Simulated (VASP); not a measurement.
Ni:

```
CELL_PARAMETERS angstrom
0.00000 1.73241 1.73241
1.73241 0.00000 1.73241
1.73241 1.73241 0.00000
ATOMIC_POSITIONS crystal
Ni 0.00000 0.00000 0.00000
```

Base run:

- Program: VASP 6.6.1
- Functional: PBE
- Potentials or basis: VASP PAW PBE potentials, release 64 (Ni)
- Cutoff: 600 eV
- k mesh: 15 × 15 × 15
- Occupations: fermi-dirac, width 0.05 eV
- Spin: collinear spin, ferromagnetic start
- Starting moments: [0.7] μB

Its results: pressure 10.1 GPa; net moment 0.63 μB per cell; site moments Ni +0.64 μB.

Task: The run is repeated on the same cell with these changes: functional from PBE to LDA; potentials or basis from VASP PAW PBE potentials, release 64 (Ni) to VASP PAW LDA potentials, release 64 (Ni). What comes out?

Result: Pressure -8.3 GPa; net moment 0.61 μB per cell; site moments Ni +0.61 μB.

Caveats: the cell stands under pressure (at least some runs); the cell stands under tension (at least some runs).

Wall time of the runs: LDA single point, 27 s; PBE single point, 38 s. They ran on one MPI rank of Intel Xeon 8481C. Launch command: `mpirun -np 1 vasp_std > vasp.out`. Each time covers all that its run computed. The hosts were shared with other jobs.
